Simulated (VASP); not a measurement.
SrPrI: single point with PBE

Crystal: SrPrI.

```xyz
3
Lattice="4.5290 0.0000 0.0000 0.0000 4.5290 0.0000 0.0000 0.0000 5.9348" Properties=species:S:1:pos:R:3 pbc="T T T"
Sr    2.2645    2.2645    0.0000
Pr    2.2645    2.2645    2.9674
I     0.0000    0.0000    0.0000
```

The cell was generated, and may not be a known phase.

```
Program                : VASP 6.6.1
Task                   : single point
Functional             : PBE
Potentials or basis    : VASP PAW PBE potentials, release 64 (Sr_sv, Pr_3, I), 4f in core
Cutoff                 : 500 eV
k mesh                 : 4 × 4 × 4
Occupations            : gaussian, width 0.1 eV
Spin                   : no spin polarisation
Dipole correction      : no
Further INCAR settings : ALGO = Normal; EDIFF = 1e-06; NBANDS = 21
```

| Quantity | Value |
| --- | --- |
| Pressure | 2.8 GPa |
| Band gap on the k mesh | zero (bands 14 and 15 overlap by 1.33 eV) |

Stress tensor (GPa, compression positive):
```
-0.78  0.00  0.00
 0.00 -0.78  0.00
 0.00  0.00  9.88
```

Levels at points of the mesh, in eV from the Fermi level:
| k point | band 11 | band 12 | band 13 | band 14 | band 15 | band 16 | band 17 | band 18 |
| --- | --- | --- | --- | --- | --- | --- | --- | --- |
| (0.00, 0.00, 0.00) | -3.88 | -3.88 | -1.96 | -0.81 | -0.70 | -0.10 | -0.10 | 1.39 |
| (0.50, 0.00, 0.00) | -4.54 | -4.41 | -0.84 | -0.07 | 0.13 | 0.14 | 0.79 | 1.62 |
| (0.50, 0.50, 0.00) | -4.71 | -3.84 | -1.23 | -1.23 | -0.91 | -0.08 | 2.16 | 2.78 |
| (0.00, 0.00, 0.50) | -3.89 | -3.89 | -0.11 | -0.05 | 0.10 | 0.92 | 1.47 | 1.47 |
| (0.50, 0.00, 0.50) | -4.51 | -4.42 | -0.80 | 0.00 | 1.29 | 1.31 | 1.79 | 2.01 |
| (0.50, 0.50, 0.50) | -4.75 | -4.16 | 0.25 | 0.25 | 0.85 | 0.85 | 0.92 | 2.08 |

Wall time 60 s on 1 thread of Intel(R) Xeon(R) Platinum 8488C (Sapphire Rapids) (shared host), peak memory 0.26 GiB.

Caveat: the stress differs along the axes, from -1 to 10 GPa; spin-orbit coupling is left out, which moves the levels of the heavy elements; the 4f electrons are frozen in the core, so they carry no moment and show no levels; the run has no spin polarisation. Spin polarisation is off, so any magnetic state and its effect on volume and gap are missing.
